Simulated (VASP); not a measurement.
# BaB2Ir2 in VASP: notebook

BaB2Ir2 is run at these levels: PBE; tasks: single point.

Program: VASP 6.6.1. These are calculated values, not measurements. Logs are shortened: lines on timing, memory, paths and dates and some standing lists are left out, and cuts for length are marked.

### 1 The cell of the first run

The cell holds a slab with vacuum, 10 atoms: a = 3.908 Å, b = 3.825 Å, c = 21.469 Å, α = 90.00°, β = 90.00°, γ = 89.87°.

### 2 Single point, PBE

INCAR reads:

```
SYSTEM = BaB2Ir2
PREC = Accurate
ENCUT = 420
EDIFF = 1E-6
ISMEAR = 1
SIGMA = 0.15
LREAL = .FALSE.
LASPH = .TRUE.
NELM = 120
ALGO = Normal
ISIF = 2
LWAVE = .FALSE.
LCHARG = .TRUE.
GGA = PE
LELF = .TRUE.
LVHAR = .TRUE.
NBANDS = 45
GGA_COMPAT = .FALSE.
NELMDL = -8
```

KPOINTS reads:

```
regular mesh
0
G
  4 4 1
  0 0 0
```

POSCAR reads:

```
BaB2Ir2
1.0
    3.9081990000      0.0000000000      0.0000000000
    0.0088890000      3.8247850000      0.0000000000
    0.0000000000      0.0000000000     21.4690960000
Ir B Ba
4 4 2
Direct
    0.9337636536      0.4092499317      0.1014955171
    0.5545569987      0.0490372661      0.3520601892
    0.3942017398      0.8876313309      0.0853350789
    0.0186380058      0.5095021027      0.3571912390
    0.3803424380      0.3957772790      0.0531130887
    0.9871802602      0.9671610300      0.3017154518
    0.9776922481      0.9564780765      0.1435380884
    0.4837268993      0.5026455082      0.4171309309
    0.5659176872      0.4587761142      0.2313555727
    0.0240296667      0.0224187765      0.4855508588
```

Potentials or basis: VASP PAW PBE potentials, release 64 (Ir, B, Ba_sv).

The run is started by

```sh
$ cat potpaw_PBE.64/Ir/POTCAR potpaw_PBE.64/B/POTCAR potpaw_PBE.64/Ba_sv/POTCAR > POTCAR
$ mpirun -np 1 vasp_std > vasp.out
```

OUTCAR:

```text
SYSTEM = BaB2Ir2
   PREC = Accurate
   ENCUT = 420
   EDIFF = 1E-6
   ISMEAR = 1
   LREAL = .FALSE.
   LASPH = .TRUE.
   NELM = 120
   ISIF = 2
   GGA = PE
   NELMDL = -8

 ion  position               nearest neighbor table
   1  0.934  0.409  0.101-   7 1.96   5 2.03   7 2.29   5 2.40   3 2.59   3 2.71   3 2.81   3 2.93
                             9 3.14   9 3.73
   2  0.555  0.049  0.352-   6 2.03   8 2.24   6 2.49   8 2.53   4 2.53   4 2.74   4 2.75   4 2.95
                             9 3.03  10 3.40   9 3.44  10 3.54
   3  0.394  0.888  0.085-   5 2.01   5 2.06   7 2.07   1 2.59   7 2.61   1 2.71   1 2.81   1 2.93
                             9 3.60   9 3.88
   4  0.019  0.510  0.357-   6 2.12   8 2.23   6 2.40   8 2.46   2 2.53   2 2.74   2 2.75   2 2.95
                             9 3.24  10 3.33  10 3.38   9 3.45
   5  0.380  0.396  0.053-   3 2.01   1 2.03   3 2.06   1 2.40
   6  0.987  0.967  0.302-   2 2.03   4 2.12   4 2.40   2 2.49   9 2.92   9 2.96   9 3.31   9 3.34

   7  0.978  0.956  0.144-   1 1.96   3 2.07   1 2.29   3 2.61   9 3.13   9 3.13
   8  0.484  0.503  0.417-   4 2.23   2 2.24   4 2.46   2 2.53  10 2.96  10 3.05  10 3.16  10 3.25

   9  0.566  0.459  0.231-   6 2.92   6 2.96   2 3.03   7 3.13   7 3.13   1 3.14   4 3.24   6 3.31
                             6 3.34   2 3.44   4 3.45   3 3.60   1 3.73   3 3.88
  10  0.024  0.022  0.486-   8 2.96   8 3.05   8 3.16   8 3.25   4 3.33   4 3.38   2 3.40   2 3.54

  LATTYP: Found a simple monoclinic cell.
 ALAT       =     3.8247953292
 B/A-ratio  =     5.6131359071
 C/A-ratio  =     1.0218060481
 COS(beta)  =    -0.0023240459

  Lattice vectors:

 A1 = (   0.0088890000,   3.8247850000,   0.0000000000)
 A2 = (   0.0000000000,   0.0000000000, -21.4690960000)
 A3 = (  -3.9081990000,   0.0000000000,   0.0000000000)

Analysis of symmetry for initial positions (statically):
=====================================================================
 Subroutine PRICEL returns:
 Original cell was already a primitive cell.

 Routine SETGRP: Setting up the symmetry group for a
 simple monoclinic supercell.

 Subroutine GETGRP returns: Found  1 space group operations
 (whereof  1 operations were pure point group operations)
 out of a pool of  4 trial point group operations.

The static configuration has the point symmetry C_1 .

Analysis of symmetry for dynamics (positions and initial velocities):
=====================================================================
 Subroutine PRICEL returns:
 Original cell was already a primitive cell.

 Routine SETGRP: Setting up the symmetry group for a
[... 117 lines left out ...]
   PSTRESS=    0.0 pullay stress
   NELECT =      68.0000    total number of electrons
   NUPDOWN=      -1.0000    fix difference up-down
   EMIN   =  10.00;   EMAX   =-10.00  energy-range for DOS
   EFERMI =   0.00;   METHOD = LEGACY
   ISMEAR =     1;   SIGMA  =   0.15  broadening in eV -4-tet -1-fermi 0-gaus
   EFERMI_NEDOS =   21; number of points for ismear=-14 and -15
   IALGO  =     38    algorithm
   IMIX   =      4    mixing-type and parameters
     AMIX     =   0.40;   BMIX     =  1.00
     AMIX_MAG =   1.60;   BMIX_MAG =  1.00
  volume/ion in A,a.u.               =      32.09       216.57
  Fermi-wavevector in a.u.,A,eV,Ry     =   0.975990  1.844353 12.960315  0.952556
  Thomas-Fermi vector in A             =   2.106573
   LORBIT       =      0    0 simple, 1 ext, 2 COOP (PROOUT), +10 PAW based schemes
   GGA     = PE    functional components
   LHFCALC =     F    Hartree Fock is set to
   AEXX    =    0.0000 exact exchange contribution
   IVDW    =     0    specifies the selected vdW correction
   LEPSILON=     F    determine dielectric tensor
   LRPA    =     F    only Hartree local field effects (RPA)
 non-spin polarized calculation
 Methfessel and Paxton  Order N= 1 SIGMA  =   0.15
  energy-cutoff  :      420.00
  volume of cell :      320.92
 maximum number of plane-waves:      6335
 NGX is ok and might be reduce to    28
   NGX = 13   NGY = 13   NGZ = 71

 number of electron      68.0000001 magnetization

 Free energy of the ion-electron system (eV)
  ---------------------------------------------------
  ext. energy  EPLUGINS =         0.00000000
  ---------------------------------------------------
  free energy    TOTEN  =       -65.47373379 eV

  energy without entropy =      -65.46143684  energy(sigma->0) =      -65.46963481

 E-fermi :   1.3048     XC(G=0):  -6.6857

 val. band max:        1.2676550882   @ k =  -0.2500   0.2500   0.0000
 cond. band min:       1.3281799810   @ k =   0.2500   0.2500   0.0000
 fundamental gap:      0.0605248928
 Fermi energy:         1.3048275221

 k-point     1 :       0.0000    0.0000    0.0000
  band No.  band energies     occupation
      1     -26.9126      2.00000
      2     -25.6564      2.00000
      3     -12.4010      2.00000
      4     -11.7868      2.00000
      5     -11.7335      2.00000
      6     -11.5008      2.00000
[... 469 lines left out ...]
     44       4.3766      0.00000
     45       4.4561      0.00000

------------------------ aborting loop because EDIFF is reached ----------------------------------------

  FORCE on cell =-STRESS in cart. coord.  units (eV):
  Direction    XX          YY          ZZ          XY          YZ          ZX
  --------------------------------------------------------------------------------------
  -------------------------------------------------------------------------------------
  Total        2.4326157      5.0222550     -1.2917780      1.2661192     -3.7715318     -4.4245544
  in kB       12.1446954     25.0733224     -6.4491281      6.3210282    -18.8291581    -22.0893362
  external PRESSURE =      10.2562966 kB  Pullay stress =       0.0000000 kB

 VOLUME and BASIS-vectors are now :
 -----------------------------------------------------------------------------
  energy-cutoff  :      420.00
  volume of cell :      320.92
      direct lattice vectors                 reciprocal lattice vectors
     3.908199000  0.000000000  0.000000000     0.255872334 -0.000594661  0.000000000
     0.008889000  3.824785000  0.000000000     0.000000000  0.261452605  0.000000000
     0.000000000  0.000000000 21.469096000     0.000000000  0.000000000  0.046578580

 POSITION                                       TOTAL-FORCE (eV/Angst)
 -----------------------------------------------------------------------------------
      3.65297      1.56529      2.17902        -2.936736      1.095693     -1.021621
      2.16776      0.18756      7.55841        -3.030553     -2.090160      1.763987
      1.54851      3.39500      1.83207         2.768004      1.569026      0.844913
      0.07737      1.94874      7.66857         1.315757      1.050657      0.744418
      1.48997      1.51376      1.14029         1.298426     -0.513817      0.721188
      3.86669      3.69918      6.47756         1.992514      0.456599      1.842385
      3.82952      3.65832      3.08163        -0.511714     -2.070003     -1.126849
      1.89497      1.92251      8.95542         0.613537      0.328208     -2.433476
      2.21580      1.75472      4.96700        -1.309908      0.373035     -1.268622
      0.09411      0.08575     10.42434        -0.199327     -0.199238     -0.066324
 -----------------------------------------------------------------------------------
    total drift:                               -0.000348     -0.000510      0.000110

  FREE ENERGIE OF THE ION-ELECTRON SYSTEM (eV)
  ---------------------------------------------------
  free  energy   TOTEN  =       -65.4737337908 eV

  energy  without entropy=      -65.4614368387  energy(sigma->0) =      -65.46963481
```

OSZICAR:

```text
N       E                     dE             d eps       ncg     rms          rms(c)
DAV:   1     0.553029971873E+03    0.55303E+03   -0.24844E+04   900   0.109E+03
DAV:   2    -0.832808415723E+01   -0.56136E+03   -0.52075E+03  1013   0.341E+02
DAV:   3    -0.714664488515E+02   -0.63138E+02   -0.61330E+02  1195   0.110E+02
[... 25 lines left out ...]
DAV:  29    -0.654737218603E+02   -0.97025E-05   -0.29929E-06   727   0.667E-03    0.386E-03
DAV:  30    -0.654737268197E+02   -0.49594E-05   -0.21363E-06   744   0.397E-03    0.202E-03
DAV:  31    -0.654737307937E+02   -0.39740E-05   -0.32106E-06   724   0.415E-03    0.142E-03
DAV:  32    -0.654737329441E+02   -0.21504E-05   -0.53541E-07   694   0.325E-03    0.779E-04
DAV:  33    -0.654737337908E+02   -0.84669E-06   -0.34134E-07   679   0.143E-03
   1 F= -.65473734E+02 E0= -.65469635E+02  d E =-.122970E-01
```

It took 6.7 min on 1 thread of Intel Xeon 8259CL, shared host; peak memory 0.37 GiB.

Results:

```yaml
Free_energy: -65.4737 eV
Largest_force: 4.082 eV/Å
Band_gap_on_the_k_mesh: zero (bands 34 and 35 overlap by 0.86 eV)
```

Forces on the atoms (eV/Å):
```
Ir  -2.937  1.096 -1.022
Ir  -3.031 -2.090  1.764
Ir   2.768  1.569  0.845
Ir   1.316  1.051  0.744
B    1.298 -0.514  0.721
B    1.993  0.457  1.842
B   -0.512 -2.070 -1.127
B    0.614  0.328 -2.433
Ba  -1.310  0.373 -1.269
Ba  -0.199 -0.199 -0.066
```

Caveat: the k points lie up to 0.41 Å⁻¹ apart, too coarse for converged energies and pressures of a metal; there is no dipole correction, which matters where the two faces differ; spin-orbit coupling is left out, which moves the levels of the heavy elements.

### 3 Single point, PBE

INCAR reads:

```
SYSTEM = BaB2Ir2
PREC     = Accurate       ! precision mode
ENCUT    = 420            ! plane-wave cutoff, eV
EDIFF    = 1E-6           ! SCF threshold, eV
ISMEAR   = 1              ! smearing method
SIGMA    = 0.15           ! smearing width, eV
LREAL    = .FALSE.        ! projectors in reciprocal space
LASPH    = .TRUE.         ! aspherical terms in the spheres
NELM     = 120            ! most SCF steps
ALGO     = Normal         ! electronic algorithm
ISIF     = 2              ! what is computed and relaxed
LWAVE    = .FALSE.        ! write WAVECAR
LCHARG   = .FALSE.        ! write CHGCAR
GGA      = PE             ! functional
NBANDS   = 45             ! bands
GGA_COMPAT= .FALSE.      
NELMDL   = -8
```

KPOINTS reads:

```
Automatic mesh
0
G
  4 4 1
  0 0 0
```

POSCAR reads:

```
BaB2Ir2
1.0
    3.9081990000      0.0000000000      0.0000000000
    0.0088890000      3.8247850000      0.0000000000
    0.0000000000      0.0000000000     21.4690960000
Ir B Ba
4 4 2
Direct
    0.9279873670      0.3975363321      0.1005937558
    0.5536164981      0.0488869309      0.3540843080
    0.3948982862      0.8968289721      0.0859116751
    0.0303948554      0.5223148491      0.3564570674
    0.4102234160      0.3789240441      0.0748832648
    1.0663127797      0.9864394992      0.3192947668
    0.9659782403      0.8544051496      0.1238306913
    0.4994357091      0.5303027490      0.3933941606
    0.5572113138      0.4412532992      0.2310270540
    0.0158110751      0.0314064712      0.4848513417
```

Potentials or basis: VASP PAW PBE potentials, release 64 (Ir, B, Ba_sv).

The run is started by

```sh
$ cat potpaw_PBE.64/Ir/POTCAR potpaw_PBE.64/B/POTCAR potpaw_PBE.64/Ba_sv/POTCAR > POTCAR
$ mpirun -np 1 vasp_std > vasp.out
```

Run time: 4.7 min. Hardware: 1 thread of Intel Xeon 8259CL, shared host; peak memory 0.37 GiB.

Results (log left out):

- Free energy: -65.8036 eV
- Largest force: 6.175 eV/Å
- Band gap on the k mesh: zero (bands 34 and 35 overlap by 0.12 eV)

Forces on the atoms (eV/Å):
```
Ir  -3.228 -4.398 -1.911
Ir  -0.771 -2.507  0.933
Ir   4.706 -1.995  1.183
Ir  -0.122 -0.324  0.579
B    1.787  2.113 -3.134
B   -0.936  1.838 -1.680
B   -2.736  4.391  3.371
B    1.860  0.509  1.526
Ba  -0.606  0.413 -1.040
Ba   0.047 -0.039  0.173
```

Levels at points of the mesh, in eV from the Fermi level:
```csv
k point,band 30,band 31,band 32,band 33,band 34,band 35,band 36,band 37,band 38,band 39
"(0.00, 0.00, 0.00)",-1.00,-0.77,-0.60,-0.19,0.06,0.33,0.45,0.61,0.71,0.91
"(0.50, 0.00, 0.00)",-2.84,-2.78,-2.05,-0.05,0.07,0.71,0.81,1.48,1.57,2.20
"(0.00, 0.50, 0.00)",-2.26,-2.12,-1.88,-0.11,0.04,0.73,1.29,1.67,1.95,2.39
"(0.50, 0.50, 0.00)",-1.43,-1.28,-1.13,-1.10,-0.65,0.13,0.25,0.90,1.51,1.53
```

Caveat: the k points lie up to 0.41 Å⁻¹ apart; there is no dipole correction, which matters where the two faces differ; spin-orbit coupling is left out, which moves the levels of the heavy elements.

### 4 Single point, PBE

INCAR reads:

```
SYSTEM = BaB2Ir2
ALGO = Normal ; EDIFF = 1E-6
ENCUT = 420 ; GGA = PE
GGA_COMPAT = .False. ; ISIF = 2
ISMEAR = 1 ; LASPH = .True.
LCHARG = .False. ; LREAL = .False.
LWAVE = .False. ; NBANDS = 45
NELM = 120 ; NELMDL = -8
PREC = Accurate ; SIGMA = 0.15
```

KPOINTS reads:

```
k-points
0
Gamma
  4 4 1
  0 0 0
```

POSCAR reads:

```
BaB2Ir2
1.0
    3.9081990000      0.0000000000      0.0000000000
    0.0088890000      3.8247850000      0.0000000000
    0.0000000000      0.0000000000     21.4690960000
Ir B Ba
4 4 2
Direct
    0.9178401536      0.3810360582      0.0992510816
    0.5513989244      0.0440178990      0.3562241279
    0.4037787545      0.9020446901      0.0869786972
    0.0413219413      0.5339892308      0.3560190424
    0.4732221982      0.4132611376      0.0734665307
    1.0974949482      1.0530252027      0.3251524890
    0.8825062994      0.8834248200      0.1241578127
    0.5651494868      0.5611813474      0.3813051094
    0.5478100208      0.4272049279      0.2301886395
    0.0087786604      0.0390649409      0.4842699013
```

The run is started by

```sh
$ cat potpaw_PBE.64/Ir/POTCAR potpaw_PBE.64/B/POTCAR potpaw_PBE.64/Ba_sv/POTCAR > POTCAR
$ mpirun -np 1 vasp_std > vasp.out
```

Run time: 4.3 min. Hardware: 1 thread of Intel Xeon 8259CL, shared host; peak memory 0.37 GiB.

It converged, with:

* Free energy: -65.3232 eV
* Largest force: 6.054 eV/Å
* Band gap on the k mesh: zero (bands 34 and 35 overlap by 0.23 eV)

Forces in eV/Å, atoms in the order of the input:
```
Ir   3.610  1.073 -0.464
Ir   1.949  0.462  0.696
Ir  -0.041  0.165  2.061
Ir   2.041  1.854  0.004
B   -4.518 -1.240 -3.835
B   -3.090 -1.412 -3.302
B    1.569  0.085  1.781
B   -1.297 -1.609  3.786
Ba  -0.410  0.577 -1.272
Ba   0.188  0.044  0.544
```

Levels at points of the mesh, in eV from the Fermi level:
| k point | band 32 | band 33 | band 34 | band 35 | band 36 | band 37 |
| --- | --- | --- | --- | --- | --- | --- |
| (0.00, 0.00, 0.00) | -0.80 | -0.63 | -0.26 | 0.18 | 0.41 | 0.51 |
| (0.50, 0.00, 0.00) | -2.22 | -0.12 | 0.14 | 0.76 | 0.99 | 1.40 |
| (0.00, 0.50, 0.00) | -1.82 | 0.00 | 0.13 | 0.85 | 1.36 | 1.51 |
| (0.50, 0.50, 0.00) | -1.15 | -0.78 | -0.51 | -0.04 | 0.32 | 0.82 |

Caveat: the k points lie up to 0.41 Å⁻¹ apart; there is no dipole correction, which matters where the two faces differ; spin-orbit coupling is left out, which moves the levels of the heavy elements.

### 5 Overview

```csv
cell,gap on the mesh (eV),largest force (eV/Å)
"as given, atomic positions A",none,4.08
"as given, atomic positions B",none,6.18
"as given, atomic positions C",none,6.05
```

Alike in all rows: task single point; level PBE; potentials or basis VASP PAW PBE potentials, release 64 (Ir, B, Ba_sv); no spin polarisation; k mesh 4 × 4 × 1; cutoff (eV) 420; smearing methfessel-paxton 0.15 eV.

Caveats: all runs use coarse meshes; there is no dipole correction, which matters where the two faces differ; spin-orbit coupling is left out, which moves the levels of the heavy elements.

Total energies depend on the potentials used, so only differences within one code and one set of settings carry meaning.

The gap in the log of VASP goes by the Fermi energy; the results here count the filled bands.